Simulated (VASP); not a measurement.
Here is a VASP 6.6.1 calculation.

INCAR

```
SYSTEM = GaAs
PREC     = Accurate       ! precision mode
ENCUT    = 520            ! plane-wave cutoff, eV
EDIFF    = 1E-7           ! SCF threshold, eV
ISMEAR   = -1             ! smearing method
SIGMA    = 0.02           ! smearing width, eV
LREAL    = .False.        ! projectors in reciprocal space
LASPH    = .True.         ! aspherical terms in the spheres
NELM     = 60             ! most SCF steps
ALGO     = Normal         ! electronic algorithm
ISIF     = 2              ! what is computed and relaxed
LWAVE    = .False.        ! write WAVECAR
LCHARG   = .True.         ! write CHGCAR
GGA      = PE             ! functional
LELF     = .True.         ! ELF
LVHAR    = .True.       
NBANDS   = 16             ! bands
```

The input KPOINTS:

```
Automatic mesh
0
Gamma
  8 8 8
  0 0 0
```

POSCAR

```
GaAs
1.0
   -0.0794366462      2.8386410021      2.8386410021
    2.8386410021     -0.0794366462      2.8386410021
    2.8386410021      2.8386410021     -0.0794366462
Ga As
1 1
Direct
   -0.0017110501     -0.0017110501     -0.0017110501
    0.2517110501      0.2517110501      0.2517110501
```

Potentials or basis: VASP PAW PBE potentials, release 64 (Ga_d, As).

Launch:

```console
$ cat potpaw_PBE.64/Ga_d/POTCAR potpaw_PBE.64/As/POTCAR > POTCAR
$ mpirun -np 1 vasp_std > vasp.out
```

Problem. Predict the largest force.

Solution. 0.041 eV/Å.

Problem. Predict the pressure.

Solution. -0.1 GPa.

Problem. Predict the band gap on the k mesh.

Solution. 0.23 eV.

Stress tensor (GPa, compression positive):
```
-0.08  1.40  1.40
 1.40 -0.08  1.40
 1.40  1.40 -0.08
```

Caveat: the cell differs from its parent crystal (epitaxial 111 strain +3.0%). A k mesh can miss the band edges.

Run time: the PBE single point behind this (2 atoms in its input) took 93 s on one MPI rank of Intel Xeon 8259CL. The host was shared with other jobs, which can slow a run.
